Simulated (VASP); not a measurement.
# TlCl (Pm-3m) in VASP: further runs

Aim: see how the results for TlCl move with the level of theory and the settings. Levels: PBE, BLYP+D4. Tasks: single point.

Everything below comes from runs of VASP 6.6.1. Logs are shortened: lines on timing, memory, paths and dates and some standing lists are left out, and cuts for length are marked.

## Step 1: The cell of the first run

It takes space group Pm-3m (No. 221, cubic). Conventional cell: a = 3.834 Å, b = 3.834 Å, c = 3.834 Å, α = 90.00°, β = 90.00°, γ = 90.00°. Within 4.4 Å of Tl (site symmetry m-3m) lie 8 Cl at 3.32 Å and 6 Tl at 3.83 Å. Cl (site symmetry m-3m) has 8 Tl at 3.32 Å and 6 Cl at 3.83 Å within 4.4 Å.

## Step 2: Single point, PBE

INCAR reads:

```
SYSTEM = TlCl
PREC = Accurate ; ENCUT = 500
EDIFF = 1E-6 ; ISMEAR = 0
SIGMA = 0.03 ; LREAL = .False.
LASPH = .True. ; NELM = 120
ALGO = Normal ; ISIF = 2
LWAVE = .False. ; LCHARG = .True.
GGA = PE ; LELF = .True.
LVHAR = .True. ; NBANDS = 17
GGA_COMPAT = .False.
```

KPOINTS reads:

```
Automatic mesh
0
Gamma
  7 7 7
  0 0 0
```

POSCAR reads:

```
TlCl
1.0
    3.8340000000      0.0000000000      0.0000000000
    0.0000000000      3.8340000000      0.0000000000
    0.0000000000      0.0000000000      3.8340000000
Tl Cl
1 1
Direct
    0.0000000000      0.0000000000      0.0000000000
    0.5000000000      0.5000000000      0.5000000000
```

Potentials or basis: VASP PAW PBE potentials, release 64 (Tl_d, Cl).

Started as:

```sh
$ cat potpaw_PBE.64/Tl_d/POTCAR potpaw_PBE.64/Cl/POTCAR > POTCAR
$ mpirun -np 1 vasp_std > vasp.out
```

OUTCAR:

```text
SYSTEM = TlCl
   PREC = Accurate
   ENCUT = 500
   EDIFF = 1E-6
   ISMEAR = 0
   LREAL = .False.
   LASPH = .True.
   NELM = 120
   ISIF = 2
   GGA = PE

 ion  position               nearest neighbor table
   1  0.000  0.000  0.000-   2 3.32   2 3.32   2 3.32   2 3.32   2 3.32   2 3.32   2 3.32   2 3.32

   2  0.500  0.500  0.500-   1 3.32   1 3.32   1 3.32   1 3.32   1 3.32   1 3.32   1 3.32   1 3.32

  LATTYP: Found a simple cubic cell.
 ALAT       =     3.8340000000

  Lattice vectors:

 A1 = (   3.8340000000,   0.0000000000,   0.0000000000)
 A2 = (   0.0000000000,   3.8340000000,   0.0000000000)
 A3 = (   0.0000000000,   0.0000000000,   3.8340000000)

Analysis of symmetry for initial positions (statically):
=====================================================================
 Subroutine PRICEL returns:
 Original cell was already a primitive cell.

 Routine SETGRP: Setting up the symmetry group for a
 simple cubic supercell.

 Subroutine GETGRP returns: Found 48 space group operations
 (whereof 48 operations were pure point group operations)
 out of a pool of 48 trial point group operations.

The static configuration has the point symmetry O_h .

Analysis of symmetry for dynamics (positions and initial velocities):
=====================================================================
 Subroutine PRICEL returns:
 Original cell was already a primitive cell.

 Routine SETGRP: Setting up the symmetry group for a
 simple cubic supercell.

 Subroutine GETGRP returns: Found 48 space group operations
 (whereof 48 operations were pure point group operations)
 out of a pool of 48 trial point group operations.

The dynamic configuration has the point symmetry O_h .

 Subroutine INISYM returns: Found 48 space group operations
 (whereof 48 operations are pure point group operations),
 and found     1 'primitive' translations

----------------------------------------------------------------------------------------

                                     Primitive cell

  volume of cell :      56.3581

  direct lattice vectors                    reciprocal lattice vectors
     3.834000000  0.000000000  0.000000000     0.260824204  0.000000000  0.000000000
     0.000000000  3.834000000  0.000000000     0.000000000  0.260824204  0.000000000
     0.000000000  0.000000000  3.834000000     0.000000000  0.000000000  0.260824204

  length of vectors
     3.834000000  3.834000000  3.834000000     0.260824204  0.260824204  0.260824204

  position of ions in fractional coordinates (direct lattice)
     0.000000000  0.000000000  0.000000000
     0.500000000  0.500000000  0.500000000

  ion indices of the primitive-cell ions
   primitive index   ion index
                 1           1
                 2           2

----------------------------------------------------------------------------------------

 KPOINTS: Automatic mesh

Automatic generation of k-mesh.
 Grid dimensions read from file:
 generate k-points for:    7    7    7

 Generating k-lattice:

  Cartesian coordinates                     Fractional coordinates (reciprocal lattice)
     0.037260601  0.000000000  0.000000000     0.142857143  0.000000000  0.000000000
     0.000000000  0.037260601  0.000000000     0.000000000  0.142857143  0.000000000
     0.000000000  0.000000000  0.037260601     0.000000000  0.000000000  0.142857143

  Length of vectors
     0.037260601  0.037260601  0.037260601

  Shift w.r.t. Gamma in fractional coordinates (k-lattice)
     0.000000000  0.000000000  0.000000000

 Subroutine IBZKPT returns following result:
 ===========================================

 Found     20 irreducible k-points:

 Following reciprocal coordinates:
            Coordinates               Weight
  0.000000  0.000000  0.000000      1.000000
  0.142857  0.000000  0.000000      6.000000
  0.285714  0.000000  0.000000      6.000000
  0.428571  0.000000  0.000000      6.000000
  0.142857  0.142857  0.000000     12.000000
  0.285714  0.142857  0.000000     24.000000
[... 12 lines left out ...]
  0.428571  0.428571  0.285714     24.000000
  0.428571  0.428571  0.428571      8.000000
   k-points           NKPTS =     20   k-points in BZ     NKDIM =     20   number of bands    NBANDS=     17
   number of dos      NEDOS =    301   number of ions     NIONS =      2
   total plane-waves  NPLWV =  21952
   dimension x,y,z NGX =    28 NGY =   28 NGZ =   28
   dimension x,y,z NGXF=    56 NGYF=   56 NGZF=   56
   ions per type =               1   1
   NGX,Y,Z   is equivalent  to a cutoff of  12.14, 12.14, 12.14 a.u.
   NGXF,Y,Z  is equivalent  to a cutoff of  24.28, 24.28, 24.28 a.u.
 SYSTEM =  TlCl
   PREC   = accura    normal or accurate (medium, high low for compatibility)
   ISTART =      0    job   : 0-new  1-cont  2-samecut
   ICHARG =      2    charge: 1-file 2-atom 10-const
   ISPIN  =      1    spin polarized calculation?
   LNONCOLLINEAR =      F non collinear calculations
   LSORBIT =      F    spin-orbit coupling
   LASPH  =      T    aspherical Exc in radial PAW
   ENCUT  =  500.0 eV  36.75 Ry    6.06 a.u.   6.99  6.99  6.99*2*pi/ulx,y,z
   NELM   =    120;   NELMIN=  2; NELMDL= -5     # of ELM steps
   EDIFF  = 0.1E-05   stopping-criterion for ELM
   LREAL  =      F    real-space projection
   EDIFFG = 0.1E-04   stopping-criterion for IOM
   NSW    =      0    number of steps for IOM
   IBRION =     -1    ionic relax: 0-MD 1-quasi-New 2-CG
   NFREE  =      0    steps in history (QN), initial steepest desc. (CG)
   ISIF   =      2    stress and relaxation
   ISYM   =      2    0-nonsym 1-usesym 2-fastsym
   POTIM  = 0.5000    time-step for ionic-motion
   TEBEG  =    0.0;   TEEND  =   0.0 temperature during run
   PSTRESS=    0.0 pullay stress
   NELECT =      20.0000    total number of electrons
   NUPDOWN=      -1.0000    fix difference up-down
   EMIN   =  10.00;   EMAX   =-10.00  energy-range for DOS
   EFERMI =   0.00;   METHOD = LEGACY
   ISMEAR =     0;   SIGMA  =   0.03  broadening in eV -4-tet -1-fermi 0-gaus
   EFERMI_NEDOS =   21; number of points for ismear=-14 and -15
   IALGO  =     38    algorithm
   IMIX   =      4    mixing-type and parameters
     AMIX     =   0.40;   BMIX     =  1.00
     AMIX_MAG =   1.60;   BMIX_MAG =  1.00
  volume/ion in A,a.u.               =      28.18       190.16
  Fermi-wavevector in a.u.,A,eV,Ry     =   1.159043  2.190273 18.277790  1.343380
  Thomas-Fermi vector in A             =   2.295639
   LORBIT       =      0    0 simple, 1 ext, 2 COOP (PROOUT), +10 PAW based schemes
   GGA     = PE    functional components
   LHFCALC =     F    Hartree Fock is set to
   AEXX    =    0.0000 exact exchange contribution
   IVDW    =     0    specifies the selected vdW correction
   LEPSILON=     F    determine dielectric tensor
   LRPA    =     F    only Hartree local field effects (RPA)
 non-spin polarized calculation
 Gauss-broadening in eV      SIGMA  =   0.03
  energy-cutoff  :      500.00
  volume of cell :       56.36
 maximum number of plane-waves:      1442
 NGX is ok and might be reduce to    28
   NGX = 13   NGY = 13   NGZ = 13

 number of electron      19.9999993 magnetization

 Free energy of the ion-electron system (eV)
  ---------------------------------------------------
  ext. energy  EPLUGINS =         0.00000000
  ---------------------------------------------------
  free energy    TOTEN  =        -6.00453410 eV

  energy without entropy =       -6.00453410  energy(sigma->0) =       -6.00453410

 E-fermi :   2.7171     XC(G=0):  -9.1386

 val. band max:        2.5447702741   @ k =   0.4286   0.0000   0.0000
 cond. band min:       5.0871035567   @ k =   0.4286   0.0000   0.0000
 fundamental gap:      2.5423332825
 Fermi energy:         2.7170671466

 k-point     1 :       0.0000    0.0000    0.0000
  band No.  band energies     occupation
      1     -11.0649      2.00000
      2      -7.2196      2.00000
      3      -7.2196      2.00000
      4      -6.9745      2.00000
      5      -6.9745      2.00000
      6      -6.9745      2.00000
[... 9 lines left out ...]
     16      15.2405      0.00000
     17      16.9231      0.00000

 k-point     2 :       0.1429    0.0000    0.0000
  band No.  band energies     occupation
      1     -11.0201      2.00000
      2      -7.2169      2.00000
      3      -7.1864      2.00000
      4      -6.9900      2.00000
      5      -6.9900      2.00000
      6      -6.9731      2.00000
[... 9 lines left out ...]
     16      16.2703      0.00000
     17      16.7502      0.00000

 k-point     3 :       0.2857    0.0000    0.0000
  band No.  band energies     occupation
      1     -10.9153      2.00000
      2      -7.2108      2.00000
      3      -7.1142      2.00000
      4      -7.0244      2.00000
      5      -7.0244      2.00000
      6      -6.9700      2.00000
[... 9 lines left out ...]
     16      15.5396      0.00000
     17      16.8957      0.00000

 k-point     4 :       0.4286    0.0000    0.0000
  band No.  band energies     occupation
      1     -10.8268      2.00000
      2      -7.2059      2.00000
      3      -7.0598      2.00000
      4      -7.0515      2.00000
      5      -7.0515      2.00000
      6      -6.9675      2.00000
[... 9 lines left out ...]
     16      15.9236      0.00000
     17      16.8737      0.00000

 k-point     5 :       0.1429    0.1429    0.0000
  band No.  band energies     occupation
      1     -10.9794      2.00000
      2      -7.1995      2.00000
      3      -7.1669      2.00000
      4      -7.0016      2.00000
      5      -6.9906      2.00000
      6      -6.9856      2.00000
[... 9 lines left out ...]
     16      15.3881      0.00000
     17      15.8833      0.00000

 k-point     6 :       0.2857    0.1429    0.0000
  band No.  band energies     occupation
      1     -10.8848      2.00000
      2      -7.1882      2.00000
      3      -7.0974      2.00000
      4      -7.0259      2.00000
      5      -7.0215      2.00000
      6      -6.9835      2.00000
[... 9 lines left out ...]
     16      15.2225      0.00000
     17      15.5868      0.00000

 k-point     7 :       0.4286    0.1429    0.0000
  band No.  band energies     occupation
      1     -10.8055      2.00000
      2      -7.1824      2.00000
      3      -7.0475      2.00000
      4      -7.0454      2.00000
      5      -7.0396      2.00000
      6      -6.9802      2.00000
[... 9 lines left out ...]
     16      15.8222      0.00000
     17      16.0288      0.00000

 k-point     8 :       0.2857    0.2857    0.0000
  band No.  band energies     occupation
      1     -10.8148      2.00000
      2      -7.1585      2.00000
      3      -7.0391      2.00000
      4      -7.0267      2.00000
      5      -7.0180      2.00000
      6      -7.0104      2.00000
[... 9 lines left out ...]
     16      14.7812      0.00000
     17      15.2602      0.00000
[... 123 lines left out ...]
      1     -10.7286      2.00000
      2      -7.1075      2.00000
      3      -7.0753      2.00000
      4      -7.0313      2.00000
      5      -7.0081      2.00000
      6      -6.9783      2.00000
[... 9 lines left out ...]
     16      14.5427      0.00000
     17      16.7174      0.00000

 k-point    16 :       0.4286    0.4286    0.1429
  band No.  band energies     occupation
      1     -10.6850      2.00000
      2      -7.0870      2.00000
      3      -7.0635      2.00000
      4      -7.0540      2.00000
      5      -7.0172      2.00000
      6      -6.9249      2.00000
[... 9 lines left out ...]
     16      14.4334      0.00000
     17      16.6473      0.00000

 k-point    17 :       0.2857    0.2857    0.2857
  band No.  band energies     occupation
      1     -10.7182      2.00000
      2      -7.0777      2.00000
      3      -7.0777      2.00000
      4      -7.0305      2.00000
      5      -7.0305      2.00000
      6      -7.0033      2.00000
[... 9 lines left out ...]
     16      14.0712      0.00000
     17      18.1749      0.00000

 k-point    18 :       0.4286    0.2857    0.2857
  band No.  band energies     occupation
      1     -10.6625      2.00000
      2      -7.1114      2.00000
      3      -7.0747      2.00000
      4      -7.0284      2.00000
      5      -7.0249      2.00000
      6      -6.9630      2.00000
[... 9 lines left out ...]
     16      14.5569      0.00000
     17      18.4196      0.00000

 k-point    19 :       0.4286    0.4286    0.2857
  band No.  band energies     occupation
      1     -10.6077      2.00000
      2      -7.1175      2.00000
      3      -7.1055      2.00000
      4      -7.0648      2.00000
      5      -6.9946      2.00000
      6      -6.9227      2.00000
[... 9 lines left out ...]
     16      14.8605      0.00000
     17      18.9935      0.00000

 k-point    20 :       0.4286    0.4286    0.4286
  band No.  band energies     occupation
      1     -10.5428      2.00000
      2      -7.1455      2.00000
      3      -7.1455      2.00000
      4      -7.1206      2.00000
      5      -6.9210      2.00000
      6      -6.9210      2.00000
[... 9 lines left out ...]
     16      15.2142      0.00000
     17      19.8740      0.00000

------------------------ aborting loop because EDIFF is reached ----------------------------------------

  FORCE on cell =-STRESS in cart. coord.  units (eV):
  Direction    XX          YY          ZZ          XY          YZ          ZX
  --------------------------------------------------------------------------------------
  -------------------------------------------------------------------------------------
  Total        0.4265912      0.4265912      0.4265912      0.0000000      0.0000000     -0.0000000
  in kB       12.1273569     12.1273569     12.1273569      0.0000000      0.0000000     -0.0000000
  external PRESSURE =      12.1273569 kB  Pullay stress =       0.0000000 kB

 VOLUME and BASIS-vectors are now :
 -----------------------------------------------------------------------------
  energy-cutoff  :      500.00
  volume of cell :       56.36
      direct lattice vectors                 reciprocal lattice vectors
     3.834000000  0.000000000  0.000000000     0.260824204  0.000000000  0.000000000
     0.000000000  3.834000000  0.000000000     0.000000000  0.260824204  0.000000000
     0.000000000  0.000000000  3.834000000     0.000000000  0.000000000  0.260824204

 POSITION                                       TOTAL-FORCE (eV/Angst)
 -----------------------------------------------------------------------------------
      0.00000      0.00000      0.00000         0.000000      0.000000      0.000000
      1.91700      1.91700      1.91700         0.000000      0.000000      0.000000
 -----------------------------------------------------------------------------------
    total drift:                               -0.000000      0.000000      0.000000

  FREE ENERGIE OF THE ION-ELECTRON SYSTEM (eV)
  ---------------------------------------------------
  free  energy   TOTEN  =        -6.0045340961 eV

  energy  without entropy=       -6.0045340961  energy(sigma->0) =       -6.00453410
```

It took 7.3 s on 1 thread of Intel Xeon 6975P-C (Granite Rapids), shared host; peak memory 0.16 GiB.

Results:

```yaml
Free_energy: -6.0045 eV
Pressure: 1.2 GPa
Band_gap_on_the_k_mesh: 2.54 eV, direct
```

Levels at points of the mesh, in eV from the valence-band top:
| k point | band 8 | band 9 | band 10 | band 11 | band 12 | band 13 |
| --- | --- | --- | --- | --- | --- | --- |
| (0.00, 0.00, 0.00) | -1.36 | -1.36 | -1.36 | 7.99 | 7.99 | 7.99 |

Caveat: spin-orbit coupling is left out, which moves the levels of the heavy elements. A k mesh can miss the band edges.

## Step 3: Single point, PBE

This run uses another cell than the first one, of 29.59 Å³/atom, 1.050 times its volume.

INCAR reads:

```
SYSTEM = TlCl
PREC = Accurate
ENCUT = 500
EDIFF = 1E-6
ISMEAR = -1
SIGMA = 0.05
LREAL = .FALSE.
LASPH = .TRUE.
NELM = 120
ALGO = Normal
ISIF = 2
LWAVE = .FALSE.
LCHARG = .FALSE.
GGA = PE
NBANDS = 17
GGA_COMPAT = .FALSE.
```

KPOINTS reads:

```
regular mesh
0
G
  7 7 7
  0 0 0
```

POSCAR reads:

```
TlCl
1.0
    3.8971524711      0.0000000000      0.0000000000
    0.0000000000      3.8971524711      0.0000000000
    0.0000000000      0.0000000000      3.8971524711
Tl Cl
1 1
Direct
    0.0000000000      0.0000000000      0.0000000000
    0.5000000000      0.5000000000      0.5000000000
```

Potentials or basis: VASP PAW PBE potentials, release 64 (Tl_d, Cl).

Started as:

```sh
$ cat potpaw_PBE.64/Tl_d/POTCAR potpaw_PBE.64/Cl/POTCAR > POTCAR
$ mpirun -np 1 vasp_std > vasp.out
```

Run time: 7 s. Hardware: 1 thread of Intel Xeon 6975P-C (Granite Rapids), shared host; peak memory 0.16 GiB.

It converged, with:

| Item | Value |
| --- | --- |
| Free energy | -6.0157 eV |
| Pressure | 0.0 GPa |
| Band gap on the k mesh | 2.60 eV, direct |

Levels at points of the mesh, in eV from the valence-band top:
| k point | band 6 | band 7 | band 8 | band 9 | band 10 | band 11 | band 12 | band 13 | band 14 | band 15 |
| --- | --- | --- | --- | --- | --- | --- | --- | --- | --- | --- |
| (0.00, 0.00, 0.00) | -9.48 | -4.30 | -1.16 | -1.16 | -1.16 | 7.78 | 7.78 | 7.78 | 8.11 | 8.11 |

Caveat: spin-orbit coupling is left out, which moves the levels of the heavy elements.

## Step 4: Single point, BLYP+D4

This run uses another cell than the first one, of 31.05 Å³/atom, 1.102 times its volume.

INCAR reads:

```
PREC = Accurate ; ENCUT = 500
EDIFF = 1E-6 ; ISMEAR = -1
SIGMA = 0.05 ; LREAL = F
LASPH = T ; NELM = 120
ALGO = Normal ; ISIF = 2
LWAVE = F ; LCHARG = T
GGA = B5 ; ALDAX = 1.0
AGGAX = 1.0 ; AGGAC = 1.0
ALDAC = 0.0 ; IVDW = 13
VDW_S6 = 1.0 ; VDW_S8 = 2.34076671
VDW_A1 = 0.44488865 ; VDW_A2 = 4.0933009
LELF = T ; LVHAR = T
NBANDS = 17 ; GGA_COMPAT = F
```

KPOINTS reads:

```
regular mesh
0
Gamma
  7 7 7
```

POSCAR reads:

```
TlCl
1.0
    3.9599100362      0.0000000000      0.0000000000
    0.0000000000      3.9599100362      0.0000000000
    0.0000000000      0.0000000000      3.9599100362
Tl Cl
1 1
Direct
    0.0000000000      0.0000000000      0.0000000000
    0.5000000000      0.5000000000      0.5000000000
```

Started as:

```sh
$ cat potpaw_PBE.64/Tl_d/POTCAR potpaw_PBE.64/Cl/POTCAR > POTCAR
$ mpirun -np 1 vasp_std > vasp.out
```

It took 14 s on 1 thread of Intel Xeon 6975P-C (Granite Rapids), shared host; peak memory 0.17 GiB.

The run converged. Its results:

| Item | Value |
| --- | --- |
| Free energy | -6.9218 eV |
| Pressure | -0.1 GPa |
| Band gap on the k mesh | 2.72 eV, direct |
| Dispersion energy per atom | -0.742 eV |

Levels at points of the mesh, in eV from the valence-band top:
```csv
k point,band 8,band 9,band 10,band 11,band 12,band 13
"(0.00, 0.00, 0.00)",-0.95,-0.95,-0.95,7.50,7.50,7.50
```

Caveat: the PAW data sets were made with another functional, which shifts forces and pressure a little; spin-orbit coupling is left out, which moves the levels of the heavy elements.

## Step 5: Overview

| level | cell | smearing | gap on the mesh (eV) | pressure (GPa) |
| --- | --- | --- | --- | --- |
| PBE | a = 3.834 Å, 2 atoms | gaussian 0.03 eV | 2.54 | 1.2 |
| PBE | a = 3.897 Å, 2 atoms | fermi-dirac 0.05 eV | 2.60 | 0.0 |
| BLYP+D4 | a = 3.960 Å, 2 atoms | fermi-dirac 0.05 eV | 2.72 | -0.1 |

Alike in all rows: task single point; potentials or basis VASP PAW PBE potentials, release 64 (Tl_d, Cl); no spin polarisation; k mesh 7 × 7 × 7; cutoff (eV) 500.

Caveats: spin-orbit coupling is left out, which moves the levels of the heavy elements; the PAW data sets were made with another functional, which shifts forces and pressure a little (some runs).

Total energies depend on the potentials used, so only differences within one code and one set of settings carry meaning.
